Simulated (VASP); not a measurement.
# Ga4P3N (Amm2) in VASP: single point with PBE

Aim: the single point of Ga4P3N with PBE.

All numbers are computed with VASP 6.6.1; they aren't measurements. Logs are shortened: lines on timing, memory, paths and dates and some standing lists are left out, and cuts for length are marked.

### 1 The cell of the first run

Symmetry: Amm2, No. 38, orthorhombic system. The conventional cell has a = 3.697 Å, b = 7.408 Å, c = 10.434 Å, α = 90.00°, β = 90.00°, γ = 90.00°. Within 2.7 Å of N (site symmetry mm2) lie 4 Ga at 2.03 to 2.16 Å. P (site symmetry m) has 4 Ga at 2.27 to 2.39 Å within 3.0 Å. Within 3.0 Å of P (site symmetry mm2) lie 4 Ga at 2.28 to 2.35 Å. Within 2.9 Å of Ga (site symmetry mm2) lie 2 N at 2.16 Å and 2 P at 2.39 Å. Within 2.7 Å of Ga (site symmetry m) lie 1 N at 2.03 Å and 3 P at 2.33 to 2.35 Å. Ga (site symmetry mm2) has 4 P at 2.27 to 2.28 Å within 3.0 Å.

### 2 Single point, PBE, non-collinear spin, zero start, spin-orbit coupling

The input, INCAR:

```
SYSTEM = Ga4P3N
ALGO     = Normal         ! electronic algorithm
EDIFF    = 1E-7           ! SCF threshold, eV
ENCUT    = 520            ! plane-wave cutoff, eV
GGA      = PE             ! functional
GGA_COMPAT= .FALSE.      
ISIF     = 2              ! what is computed and relaxed
ISMEAR   = -1             ! smearing method
KPAR     = 4            
LASPH    = .TRUE.         ! aspherical terms in the spheres
LCHARG   = .FALSE.        ! write CHGCAR
LNONCOLLINEAR= .TRUE.         ! non-collinear magnetism
LORBIT   = 11             ! projections on sites
LORBMOM  = .TRUE.       
LREAL    = .FALSE.        ! projectors in reciprocal space
LSORBIT  = .TRUE.         ! spin-orbit coupling
LWAVE    = .FALSE.        ! write WAVECAR
MAGMOM   = 0 0 0 0 0 0 0 0 0 0 0 0 0 0 0 0 0 0 0 0 0 0 0 0 ! initial moments
NBANDS   = 90             ! bands
NELM     = 150            ! most SCF steps
PREC     = Accurate       ! precision mode
SIGMA    = 0.02           ! smearing width, eV
```

The input, KPOINTS:

```
k-points
0
G
  8 4 4
  0 0 0
```

The input, POSCAR:

```
Ga4P3N
1.0
    3.6970692547      0.0000000000      0.0000000000
    0.0000000000      3.7040126491      5.2167702119
    0.0000000000     -3.7040126491      5.2167702119
N P Ga
1 3 4
Direct
    0.0000000000      0.0019211423      0.0019211423
    0.5000000000     -0.0009285408      0.4993724596
    0.5000000000      0.4993724596     -0.0009285408
    0.0000000000      0.5025322350      0.5025322350
    0.5000000000      0.8946953284      0.8946953284
    0.0000000000      0.8897094532      0.3379337010
    0.0000000000      0.3379337010      0.8897094532
    0.5000000000      0.3747642211      0.3747642211
```

Potentials or basis: VASP PAW PBE potentials, release 64 (N, P, Ga_d).

The run is started by

```sh
$ cat potpaw_PBE.64/N/POTCAR potpaw_PBE.64/P/POTCAR potpaw_PBE.64/Ga_d/POTCAR > POTCAR
$ mpirun -np 4 vasp_ncl > vasp.out
```

OUTCAR:

```text
SYSTEM = Ga4P3N
   EDIFF = 1E-7
   ENCUT = 520
   GGA = PE
   ISIF = 2
   ISMEAR = -1
   LASPH = .TRUE.
   LNONCOLLINEAR = .TRUE.
   LORBIT = 11
   LREAL = .FALSE.
   LSORBIT = .TRUE.
   NELM = 150
   PREC = Accurate

 ion  position               nearest neighbor table
   1  0.000  0.002  0.002-   6 2.03   7 2.03   5 2.16   5 2.16
   2  0.500  0.999  0.499-   8 2.27   6 2.33   6 2.33   5 2.39
   3  0.500  0.499  0.999-   8 2.27   7 2.33   7 2.33   5 2.39
   4  0.000  0.503  0.503-   8 2.28   8 2.28   6 2.35   7 2.35
   5  0.500  0.895  0.895-   1 2.16   1 2.16   3 2.39   2 2.39
   6  0.000  0.890  0.338-   1 2.03   2 2.33   2 2.33   4 2.35
   7  0.000  0.338  0.890-   1 2.03   3 2.33   3 2.33   4 2.35
   8  0.500  0.375  0.375-   2 2.27   3 2.27   4 2.28   4 2.28

  LATTYP: Found a base centered orthorhombic cell.
 ALAT       =     7.4080252982
 B/A-ratio  =     1.4084104743
 C/A-ratio  =     0.4990627199

  Lattice vectors:

 A1 = (   0.0000000000,   3.7040126491,  -5.2167702119)
 A2 = (   0.0000000000,   3.7040126491,   5.2167702119)
 A3 = (   3.6970692547,   0.0000000000,   0.0000000000)

Analysis of symmetry for initial positions (statically):
=====================================================================
 Subroutine PRICEL returns:
 Original cell was already a primitive cell.

 Routine SETGRP: Setting up the symmetry group for a
 base centered orthorhombic supercell.

 Subroutine GETGRP returns: Found  4 space group operations
 (whereof  4 operations were pure point group operations)
 out of a pool of  8 trial point group operations.

The static configuration has the point symmetry C_2v.

Analysis of symmetry for dynamics (positions and initial velocities):
=====================================================================
 Subroutine PRICEL returns:
 Original cell was already a primitive cell.

 Routine SETGRP: Setting up the symmetry group for a
 base centered orthorhombic supercell.

 Subroutine GETGRP returns: Found  4 space group operations
 (whereof  4 operations were pure point group operations)
 out of a pool of  8 trial point group operations.

The dynamic configuration has the point symmetry C_2v.

Analysis of structural, dynamic, and magnetic symmetry:
=====================================================================
 Subroutine PRICEL returns:
 Original cell was already a primitive cell.

 Routine SETGRP: Setting up the symmetry group for a
 base centered orthorhombic supercell.

 Subroutine GETGRP returns: Found  4 space group operations
 (whereof  4 operations were pure point group operations)
 out of a pool of  8 trial point group operations.

The overall configuration has the point symmetry C_2v.

 Subroutine INISYM returns: Found  4 space group operations
 (whereof  4 operations are pure point group operations),
 and found     1 'primitive' translations

----------------------------------------------------------------------------------------

                                     Primitive cell

  volume of cell :     142.8768

  direct lattice vectors                    reciprocal lattice vectors
     3.697069255  0.000000000  0.000000000     0.270484519  0.000000000  0.000000000
     0.000000000  3.704012649  5.216770212     0.000000000  0.134988740  0.095844743
     0.000000000 -3.704012649  5.216770212     0.000000000 -0.134988740  0.095844743

  length of vectors
     3.697069255  6.397999777  6.397999777     0.270484519  0.165554144  0.165554144

  position of ions in fractional coordinates (direct lattice)
     0.000000000  0.001921142  0.001921142
     0.500000000  0.999071459  0.499372460
     0.500000000  0.499372460  0.999071459
     0.000000000  0.502532235  0.502532235
     0.500000000  0.894695328  0.894695328
     0.000000000  0.889709453  0.337933701
     0.000000000  0.337933701  0.889709453
     0.500000000  0.374764221  0.374764221

  ion indices of the primitive-cell ions
   primitive index   ion index
                 1           1
                 2           2
                 3           3
                 4           4
                 5           5
[... 2232 lines left out ...]
  Total        2.5497333      2.7274702      2.6719672      0.0000000      0.0000000      0.0000000
  in kB       28.5919380     30.5850258     29.9626316      0.0000000      0.0000000      0.0000000
  external PRESSURE =      29.7131984 kB  Pullay stress =       0.0000000 kB

 VOLUME and BASIS-vectors are now :
 -----------------------------------------------------------------------------
  energy-cutoff  :      520.00
  volume of cell :      142.88
      direct lattice vectors                 reciprocal lattice vectors
     3.697069255  0.000000000  0.000000000     0.270484519  0.000000000  0.000000000
     0.000000000  3.704012649  5.216770212     0.000000000  0.134988740  0.095844743
     0.000000000 -3.704012649  5.216770212     0.000000000 -0.134988740  0.095844743

 POSITION                                       TOTAL-FORCE (eV/Angst)
 -----------------------------------------------------------------------------------
      0.00000      0.00000      0.02004         0.000000      0.000000     -0.078360
      1.84853      1.85089      7.81704         0.000000     -0.077695     -0.010878
      1.84853     -1.85089      7.81704         0.000000      0.077695     -0.010878
      0.00000      0.00000      5.24319         0.000000      0.000000      0.061564
      1.84853      0.00000      9.33484         0.000000      0.000000     -0.023512
      0.00000      2.04378      6.40433         0.000000     -0.040053      0.024512
      0.00000     -2.04378      6.40433         0.000000      0.040053      0.024512
      1.84853      0.00000      3.91012         0.000000      0.000000      0.013040
 -----------------------------------------------------------------------------------
    total drift:                                0.000000     -0.000000     -0.000562

  FREE ENERGIE OF THE ION-ELECTRON SYSTEM (eV)
  ---------------------------------------------------
  free  energy   TOTEN  =       -38.1805914873 eV

  energy  without entropy=      -38.1801895364  energy(sigma->0) =      -38.18039051

 orbital moment (x)

 # of ion     p       d       tot
 ----------------------------------------
  1         0.000   0.000   0.000
  2        -0.000   0.000  -0.000
  3         0.000   0.000   0.000
  4         0.000   0.000   0.000
  5         0.000   0.000   0.000
  6        -0.000   0.000   0.000
  7         0.000  -0.000  -0.000
  8         0.000   0.000   0.000
 ----------------------------------------
            0.000   0.000   0.000

 orbital moment (y)

 # of ion     p       d       tot
 ----------------------------------------
  1         0.000   0.000   0.000
  2         0.000   0.000   0.000
  3        -0.000   0.000  -0.000
  4         0.000   0.000   0.000
  5         0.000   0.000   0.000
  6        -0.000  -0.000  -0.000
  7         0.000   0.000   0.000
  8         0.000   0.000   0.000
 ----------------------------------------
            0.000  -0.000  -0.000

 orbital moment (z)

 # of ion     p       d       tot
 ----------------------------------------
  1         0.000   0.000   0.000
  2         0.000   0.000   0.000
  3         0.000   0.000   0.000
  4         0.000   0.000   0.000
  5         0.000  -0.000  -0.000
  6         0.000  -0.000  -0.000
  7         0.000   0.000   0.000
  8         0.000   0.000   0.000
 ----------------------------------------
            0.000  -0.000  -0.000

 Spin-Orbit-Coupling matrix elements

 Ion:    1  E_soc:     -0.0001087
 l=   1
     0.0000000    -0.0000178    -0.0000176
    -0.0000178     0.0000000    -0.0000190
    -0.0000176    -0.0000190     0.0000000
 l=   2
     0.0000000     0.0000000     0.0000000     0.0000000     0.0000000
     0.0000000     0.0000000     0.0000000     0.0000000     0.0000000
     0.0000000     0.0000000     0.0000000     0.0000000     0.0000000
     0.0000000     0.0000000     0.0000000     0.0000000     0.0000000
     0.0000000     0.0000000     0.0000000     0.0000000     0.0000000
 l=   3
     0.0000000     0.0000000     0.0000000     0.0000000     0.0000000     0.0000000     0.0000000
     0.0000000     0.0000000     0.0000000     0.0000000     0.0000000     0.0000000     0.0000000
     0.0000000     0.0000000     0.0000000     0.0000000     0.0000000     0.0000000     0.0000000
     0.0000000     0.0000000     0.0000000     0.0000000     0.0000000     0.0000000     0.0000000
[... 129 lines left out ...]
 l=   2
     0.0000000    -0.0001738     0.0000000    -0.0001732    -0.0006939
    -0.0001738     0.0000000    -0.0005225    -0.0001768    -0.0001799
     0.0000000    -0.0005225     0.0000000    -0.0005173     0.0000000
    -0.0001732    -0.0001768    -0.0005173     0.0000000    -0.0001713
    -0.0006939    -0.0001799     0.0000000    -0.0001713     0.0000000
 l=   3
     0.0000000     0.0000000     0.0000000     0.0000000     0.0000000     0.0000000     0.0000000
     0.0000000     0.0000000     0.0000000     0.0000000     0.0000000     0.0000000     0.0000000
     0.0000000     0.0000000     0.0000000     0.0000000     0.0000000     0.0000000     0.0000000
     0.0000000     0.0000000     0.0000000     0.0000000     0.0000000     0.0000000     0.0000000
     0.0000000     0.0000000     0.0000000     0.0000000     0.0000000     0.0000000     0.0000000
     0.0000000     0.0000000     0.0000000     0.0000000     0.0000000     0.0000000     0.0000000
     0.0000000     0.0000000     0.0000000     0.0000000     0.0000000     0.0000000     0.0000000

 total charge

# of ion       s       p       d       tot
------------------------------------------
    1        1.246   2.341   0.000   3.587
    2        1.022   1.556   0.000   2.578
    3        1.022   1.556   0.000   2.578
    4        1.020   1.569   0.000   2.589
    5        0.825   0.682  10.024  11.531
    6        0.843   0.843  10.044  11.730
    7        0.843   0.843  10.044  11.730
    8        0.877   0.990  10.042  11.909
--------------------------------------------------
tot          7.696  10.380  40.154  58.230

 magnetization (x)

# of ion       s       p       d       tot
------------------------------------------
    1        0.000   0.000   0.000   0.000
    2       -0.000   0.000   0.000   0.000
    3        0.000  -0.000   0.000  -0.000
    4        0.000   0.000   0.000   0.000
    5        0.000   0.000   0.000   0.000
    6       -0.000  -0.000  -0.000  -0.000
    7        0.000   0.000   0.000   0.000
    8        0.000   0.000   0.000   0.000
--------------------------------------------------
tot          0.000   0.000   0.000   0.000

 magnetization (y)

# of ion       s       p       d       tot
------------------------------------------
    1        0.000   0.000   0.000   0.000
    2        0.000   0.000   0.000   0.000
    3        0.000   0.000   0.000   0.000
    4        0.000   0.000   0.000   0.000
    5        0.000   0.000   0.000   0.000
    6        0.000   0.000   0.000   0.000
    7        0.000   0.000   0.000   0.000
    8        0.000   0.000   0.000   0.000
--------------------------------------------------
tot          0.000   0.000   0.000   0.000

 magnetization (z)

# of ion       s       p       d       tot
------------------------------------------
    1        0.000   0.000   0.000   0.000
    2        0.000   0.000   0.000   0.000
    3        0.000   0.000   0.000   0.000
    4        0.000   0.000   0.000   0.000
    5        0.000   0.000   0.000   0.000
    6        0.000   0.000   0.000   0.000
    7        0.000   0.000   0.000   0.000
    8        0.000   0.000   0.000   0.000
--------------------------------------------------
tot          0.000   0.000   0.000   0.000
```

It took 11 min on 4 MPI ranks of Intel Xeon Platinum 8259CL at 2.50GHz (Skylake/Cascade Lake), shared host; peak memory 1.1 GiB.

What came out:

```
Free energy                                           : -38.1806 eV
Pressure                                              : 3.0 GPa
Largest force                                         : 0.078 eV/Å
Net moment                                            : 0.00 μB per cell
Valence electrons inside the program's atomic spheres : N 3.59; P 2.58, 2.59 (each value once); Ga 11.53, 11.73, 11.91 (each value once)
```

Forces in eV/Å, atoms in the order of the input:
```
N    0.000  0.000 -0.078
P    0.000 -0.078 -0.011
P    0.000  0.078 -0.011
P    0.000  0.000  0.062
Ga   0.000  0.000 -0.024
Ga   0.000 -0.040  0.025
Ga   0.000  0.040  0.025
Ga   0.000  0.000  0.013
```

Moments on the atoms (μB; x, y, z):
```
N   0.00 0.00 0.00
P   0.00 0.00 0.00
P   0.00 0.00 0.00
P   0.00 0.00 0.00
Ga  0.00 0.00 0.00
Ga  0.00 0.00 0.00
Ga  0.00 0.00 0.00
Ga  0.00 0.00 0.00
```
